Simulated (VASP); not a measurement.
# COH4 in VASP: further runs

The runs below take COH4 through single point, with PBE+D3(BJ), LDA, revPBE+D3(BJ).

All numbers are computed with VASP 6.6.1; they aren't measurements. Logs are shortened: lines on timing, memory, paths and dates and some standing lists are left out, and cuts for length are marked.

### Step 1. The cell of the first run

The cell holds a molecule in a box, 6 atoms: a = 12.621 Å, b = 13.121 Å, c = 13.621 Å, α = 90.00°, β = 90.00°, γ = 90.00°.

### Step 2. Single point, PBE+D3(BJ)

File INCAR:

```
SYSTEM = H4CO
  PREC = Accurate
  ENCUT = 520
  EDIFF = 1E-6
  ISMEAR = 0
  SIGMA = 0.005
  LREAL = .FALSE.
  LASPH = .TRUE.
  NELM = 120
  ALGO = Normal
  ISIF = 2
  LWAVE = .FALSE.
  LCHARG = .FALSE.
  GGA = PE
  IVDW = 12
  NBANDS = 16
  GGA_COMPAT = .FALSE.
  NELMDL = -8
```

File KPOINTS:

```
Automatic mesh
0
G
  1 1 1
  0 0 0
```

File POSCAR:

```
H4CO
1.0
   12.6210574607      0.0000000000      0.0000000000
    0.0000000000     13.1210574607      0.0000000000
    0.0000000000      0.0000000000     13.6210574607
C O H
1 1 4
Direct
    0.5288365100      0.4980447100      0.4925407400
    0.4158333100      0.5014663300      0.4916967500
    0.5526546200      0.4488219500      0.4313534600
    0.5645961500      0.5738448700      0.4812823400
    0.5603404900      0.4650634600      0.5610563000
    0.3930950100      0.5444851300      0.5455750300
```

Potentials or basis: VASP PAW PBE potentials, release 64 (C, O, H).

Run with:

```sh
cat potpaw_PBE.64/C/POTCAR potpaw_PBE.64/O/POTCAR potpaw_PBE.64/H/POTCAR > POTCAR
mpirun -np 1 vasp_gam > vasp.out
```

OUTCAR:

```text
SYSTEM = H4CO
   PREC = Accurate
   ENCUT = 520
   EDIFF = 1E-6
   ISMEAR = 0
   LREAL = .FALSE.
   LASPH = .TRUE.
   NELM = 120
   ISIF = 2
   GGA = PE
   IVDW = 12
   NELMDL = -8
 IVDW          = 12

 ion  position               nearest neighbor table
   1  0.529  0.498  0.493-   3 1.10   5 1.10   4 1.10   2 1.43
   2  0.416  0.501  0.492-   6 0.97   1 1.43
   3  0.553  0.449  0.431-   1 1.10
   4  0.565  0.574  0.481-   1 1.10
   5  0.560  0.465  0.561-   1 1.10
   6  0.393  0.544  0.546-   2 0.97

  LATTYP: Found a simple orthorhombic cell.
 ALAT       =    12.6210574607
 B/A-ratio  =     1.0396163318
 C/A-ratio  =     1.0792326636

  Lattice vectors:

 A1 = (  12.6210574607,   0.0000000000,   0.0000000000)
 A2 = (   0.0000000000,  13.1210574607,   0.0000000000)
 A3 = (   0.0000000000,   0.0000000000,  13.6210574607)

Analysis of symmetry for initial positions (statically):
=====================================================================
 Subroutine PRICEL returns:
 Original cell was already a primitive cell.

 Routine SETGRP: Setting up the symmetry group for a
 simple orthorhombic supercell.

 Subroutine GETGRP returns: Found  1 space group operations
 (whereof  1 operations were pure point group operations)
 out of a pool of  8 trial point group operations.

The static configuration has the point symmetry C_1 .

Analysis of symmetry for dynamics (positions and initial velocities):
=====================================================================
 Subroutine PRICEL returns:
 Original cell was already a primitive cell.

 Routine SETGRP: Setting up the symmetry group for a
 simple orthorhombic supercell.

 Subroutine GETGRP returns: Found  1 space group operations
 (whereof  1 operations were pure point group operations)
 out of a pool of  8 trial point group operations.

The dynamic configuration has the point symmetry C_1 .

 Subroutine INISYM returns: Found  1 space group operations
 (whereof  1 operations are pure point group operations),
 and found     1 'primitive' translations

----------------------------------------------------------------------------------------

                                     Primitive cell

  volume of cell :    2255.6692

  direct lattice vectors                    reciprocal lattice vectors
    12.621057461  0.000000000  0.000000000     0.079232664  0.000000000  0.000000000
     0.000000000 13.121057461  0.000000000     0.000000000  0.076213369  0.000000000
     0.000000000  0.000000000 13.621057461     0.000000000  0.000000000  0.073415739

  length of vectors
    12.621057461 13.121057461 13.621057461     0.079232664  0.076213369  0.073415739

  position of ions in fractional coordinates (direct lattice)
     0.528836510  0.498044710  0.492540740
     0.415833310  0.501466330  0.491696750
     0.552654620  0.448821950  0.431353460
     0.564596150  0.573844870  0.481282340
     0.560340490  0.465063460  0.561056300
     0.393095010  0.544485130  0.545575030

  ion indices of the primitive-cell ions
   primitive index   ion index
                 1           1
                 2           2
                 3           3
                 4           4
                 5           5
                 6           6

----------------------------------------------------------------------------------------

 KPOINTS: Automatic mesh

Automatic generation of k-mesh.
 Grid dimensions read from file:
 generate k-points for:    1    1    1

 Generating k-lattice:

  Cartesian coordinates                     Fractional coordinates (reciprocal lattice)
     0.079232664  0.000000000  0.000000000     1.000000000  0.000000000  0.000000000
     0.000000000  0.076213369  0.000000000     0.000000000  1.000000000  0.000000000
     0.000000000  0.000000000  0.073415739     0.000000000  0.000000000  1.000000000

  Length of vectors
     0.079232664  0.076213369  0.073415739

  Shift w.r.t. Gamma in fractional coordinates (k-lattice)
     0.000000000  0.000000000  0.000000000

 Subroutine IBZKPT returns following result:
 ===========================================

 Found      1 irreducible k-points:

 Following reciprocal coordinates:
            Coordinates               Weight
  0.000000  0.000000  0.000000      1.000000
   k-points           NKPTS =      1   k-points in BZ     NKDIM =      1   number of bands    NBANDS=     16
   number of dos      NEDOS =    301   number of ions     NIONS =      6
   total plane-waves  NPLWV = ******
   dimension x,y,z NGX =    96 NGY =   98 NGZ =  108
   dimension x,y,z NGXF=   192 NGYF=  196 NGZF=  216
   ions per type =               1   1   4
   NGX,Y,Z   is equivalent  to a cutoff of  12.65, 12.42, 13.18 a.u.
   NGXF,Y,Z  is equivalent  to a cutoff of  25.29, 24.83, 26.36 a.u.
 SYSTEM =  H4CO
   PREC   = accura    normal or accurate (medium, high low for compatibility)
   ISTART =      0    job   : 0-new  1-cont  2-samecut
   ICHARG =      2    charge: 1-file 2-atom 10-const
   ISPIN  =      1    spin polarized calculation?
   LNONCOLLINEAR =      F non collinear calculations
   LSORBIT =      F    spin-orbit coupling
   LASPH  =      T    aspherical Exc in radial PAW
   ENCUT  =  520.0 eV  38.22 Ry    6.18 a.u.  23.47 24.40 25.33*2*pi/ulx,y,z
   NELM   =    120;   NELMIN=  2; NELMDL= -8     # of ELM steps
   EDIFF  = 0.1E-05   stopping-criterion for ELM
   LREAL  =      F    real-space projection
   EDIFFG = 0.1E-04   stopping-criterion for IOM
   NSW    =      0    number of steps for IOM
   IBRION =     -1    ionic relax: 0-MD 1-quasi-New 2-CG
   NFREE  =      0    steps in history (QN), initial steepest desc. (CG)
   ISIF   =      2    stress and relaxation
   ISYM   =      2    0-nonsym 1-usesym 2-fastsym
   POTIM  = 0.5000    time-step for ionic-motion
   TEBEG  =    0.0;   TEEND  =   0.0 temperature during run
   PSTRESS=    0.0 pullay stress
   NELECT =      14.0000    total number of electrons
   NUPDOWN=      -1.0000    fix difference up-down
   EMIN   =  10.00;   EMAX   =-10.00  energy-range for DOS
   EFERMI =   0.00;   METHOD = LEGACY
   ISMEAR =     0;   SIGMA  =   0.01  broadening in eV -4-tet -1-fermi 0-gaus
   EFERMI_NEDOS =   21; number of points for ismear=-14 and -15
   IALGO  =     38    algorithm
   IMIX   =      4    mixing-type and parameters
     AMIX     =   0.40;   BMIX     =  1.00
     AMIX_MAG =   1.60;   BMIX_MAG =  1.00
  volume/ion in A,a.u.               =     375.94      2537.00
  Fermi-wavevector in a.u.,A,eV,Ry     =   0.300856  0.568536  1.231524  0.090514
  Thomas-Fermi vector in A             =   1.169589
   LORBIT       =      0    0 simple, 1 ext, 2 COOP (PROOUT), +10 PAW based schemes
   GGA     = PE    functional components
   LHFCALC =     F    Hartree Fock is set to
   AEXX    =    0.0000 exact exchange contribution
   IVDW    =    12    specifies the selected vdW correction
   LEPSILON=     F    determine dielectric tensor
   LRPA    =     F    only Hartree local field effects (RPA)
 non-spin polarized calculation
 Gauss-broadening in eV      SIGMA  =   0.01
  energy-cutoff  :      520.00
  volume of cell :     2255.67
 maximum number of plane-waves:     30377
 NGX is ok and might be reduce to    96

 number of electron      14.0000002 magnetization

 Free energy of the ion-electron system (eV)
  ---------------------------------------------------
  ext. energy  EPLUGINS =         0.00000000
  ---------------------------------------------------
  free energy    TOTEN  =       -30.22549571 eV

  energy without entropy =      -30.22549571  energy(sigma->0) =      -30.22549571

 E-fermi :  -6.1338     XC(G=0):  -0.4055

 val. band max:       -6.2161554203   @ k =   0.0000   0.0000   0.0000
 cond. band min:      -0.6497734853   @ k =   0.0000   0.0000   0.0000
 fundamental gap:      5.5663819351
 Fermi energy:        -6.1337972677

 k-point     1 :       0.0000    0.0000    0.0000
  band No.  band energies     occupation
      1     -25.3784      2.00000
      2     -16.7398      2.00000
      3     -12.3901      2.00000
      4     -10.5242      2.00000
      5     -10.2374      2.00000
      6      -7.9135      2.00000
      7      -6.2162      2.00000
      8      -0.6498      0.00000
      9      -0.0220      0.00000
     10       0.3837      0.00000
     11       0.5077      0.00000
     12       0.5714      0.00000
     13       0.7760      0.00000
     14       0.8142      0.00000
     15       1.1851      0.00000
     16       1.3162      0.00000

------------------------ aborting loop because EDIFF is reached ----------------------------------------

 Edisp (eV)   -0.05171

 E8    (eV) :    -0.0133

  FORCE on cell =-STRESS in cart. coord.  units (eV):
  Direction    XX          YY          ZZ          XY          YZ          ZX
  --------------------------------------------------------------------------------------
  -------------------------------------------------------------------------------------
  Total       0.15136    -0.03204    -0.01721    -0.04399     0.03724    -0.04695
  in kB       0.10751    -0.02276    -0.01222    -0.03124     0.02645    -0.03335
  external pressure =        0.02 kB  Pullay stress =        0.00 kB

 VOLUME and BASIS-vectors are now :
 -----------------------------------------------------------------------------
  energy-cutoff  :      520.00
  volume of cell :     2255.67
      direct lattice vectors                 reciprocal lattice vectors
    12.621057461  0.000000000  0.000000000     0.079232664  0.000000000  0.000000000
     0.000000000 13.121057461  0.000000000     0.000000000  0.076213369  0.000000000
     0.000000000  0.000000000 13.621057461     0.000000000  0.000000000  0.073415739

 POSITION                                       TOTAL-FORCE (eV/Angst)
 -----------------------------------------------------------------------------------
      6.67448      6.53487      6.70893         0.129677     -0.029743     -0.032873
      5.24826      6.57977      6.69743        -0.088476     -0.029168     -0.042047
      6.97509      5.88902      5.87549         0.006731     -0.009251     -0.012185
      7.12580      7.52945      6.55557         0.009588      0.023202     -0.000426
      7.07209      6.10212      7.64218         0.008946     -0.007678      0.022658
      4.96127      7.14422      7.43131        -0.066466      0.052637      0.064873
 -----------------------------------------------------------------------------------
    total drift:                               -0.000160      0.000785     -0.000424

  FREE ENERGIE OF THE ION-ELECTRON SYSTEM (eV)
  ---------------------------------------------------
  free  energy   TOTEN  =       -30.2772021734 eV

  energy  without entropy=      -30.2772021734  energy(sigma->0) =      -30.27720217
```

Run time: 4.9 min. Hardware: 1 thread of Intel Xeon 8481C, shared host; peak memory 1.6 GiB.

Results:

* Free energy: -30.2772 eV
* Largest force: 0.137 eV/Å
* Gap between the frontier levels: 5.57 eV
* Dispersion energy per atom: -0.009 eV

Forces in eV/Å, atoms in the order of the input:
```
C    0.130 -0.030 -0.033
O   -0.088 -0.029 -0.042
H    0.007 -0.009 -0.012
H    0.010  0.023  0.000
H    0.009 -0.008  0.023
H   -0.066  0.053  0.065
```

### Step 3. Single point, LDA

File INCAR:

```
PREC = Accurate
ENCUT = 520
EDIFF = 1E-6
ISMEAR = 0
SIGMA = 0.005
LREAL = False
LASPH = True
NELM = 120
ALGO = Normal
ISIF = 2
LWAVE = False
LCHARG = False
GGA = CA
NBANDS = 16
GGA_COMPAT = False
NELMDL = -8
```

File KPOINTS:

```
Automatic mesh
0
Gamma
  1 1 1
```

POSCAR is that of step 2.

Potentials or basis: VASP PAW LDA potentials, release 64 (C, O, H).

Run with:

```sh
cat potpaw_LDA.64/C/POTCAR potpaw_LDA.64/O/POTCAR potpaw_LDA.64/H/POTCAR > POTCAR
mpirun -np 1 vasp_gam > vasp.out
```

Wall time 2.6 min (1 thread of Intel Xeon 8481C, shared host); peak memory 1.1 GiB.

Results (log left out):

* Free energy: -31.6609 eV
* Largest force: 0.621 eV/Å
* Gap between the frontier levels: 5.66 eV

Forces on the atoms (eV/Å):
```
C   -0.561 -0.007 -0.037
O    0.605 -0.099 -0.101
H    0.034 -0.059 -0.075
H    0.029  0.090 -0.020
H    0.024 -0.045  0.083
H   -0.131  0.119  0.150
```

Levels at points of the mesh, in eV from the valence-band top:
```
           k point  band 3  band 4  band 5  band 6  band 7  band 8  band 9  band 10  band 11  band 12
(0.00, 0.00, 0.00)   -6.18   -4.29   -4.03   -1.63    0.00    5.66    6.31     6.72     6.87     6.93
```

### Step 4. Single point, revPBE+D3(BJ)

File INCAR:

```
  ALGO = Normal
  EDIFF = 1E-6
  ENCUT = 520
  GGA = RE
  GGA_COMPAT = False
  ISIF = 2
  ISMEAR = 0
  IVDW = 12
  LASPH = True
  LCHARG = False
  LREAL = False
  LWAVE = False
  NBANDS = 16
  NELM = 120
  NELMDL = -8
  PREC = Accurate
  SIGMA = 0.005
```

File KPOINTS:

```
k-points
0
Gamma
  1 1 1
```

POSCAR is that of step 3.

Potentials or basis: VASP PAW PBE potentials, release 64 (C, O, H).

Run with:

```sh
cat potpaw_PBE.64/C/POTCAR potpaw_PBE.64/O/POTCAR potpaw_PBE.64/H/POTCAR > POTCAR
mpirun -np 1 vasp_gam > vasp.out
```

Wall time 4.5 min (1 thread of Intel Xeon 8481C, shared host); peak memory 1.6 GiB.

Results (log left out):

```
Free energy                     : -30.1409 eV
Largest force                   : 0.296 eV/Å
Gap between the frontier levels : 5.48 eV
Dispersion energy per atom      : -0.024 eV
```

Forces in eV/Å, atoms in the order of the input:
```
C    0.278 -0.034 -0.031
O   -0.288 -0.033 -0.057
H    0.016 -0.027 -0.035
H    0.027  0.054 -0.002
H    0.025 -0.018  0.052
H   -0.058  0.058  0.072
```

Levels at points of the mesh, in eV from the valence-band top:
```tsv
k point	band 3	band 4	band 5	band 6	band 7	band 8	band 9	band 10	band 11	band 12
(0.00, 0.00, 0.00)	-6.17	-4.31	-4.02	-1.71	0.00	5.48	6.10	6.54	6.61	6.69
```

Caveat: the PAW data sets were made with another functional, which shifts forces and pressure a little.

### Step 5. The runs side by side

| level | potentials or basis | gap on the mesh (eV) | largest force (eV/Å) |
| --- | --- | --- | --- |
| PBE+D3(BJ) | VASP PAW PBE potentials, release 64 (C, O, H) | 5.57 | 0.14 |
| LDA | VASP PAW LDA potentials, release 64 (C, O, H) | 5.66 | 0.62 |
| revPBE+D3(BJ) | VASP PAW PBE potentials, release 64 (C, O, H) | 5.48 | 0.30 |

Alike in all rows: task single point; no spin polarisation; cell as given; k mesh 1 × 1 × 1; cutoff (eV) 520; smearing gaussian 0.005 eV.

Caveats: the PAW data sets were made with another functional, which shifts forces and pressure a little (at least some runs).

Absolute energies hang on the potentials; compare differences alone.
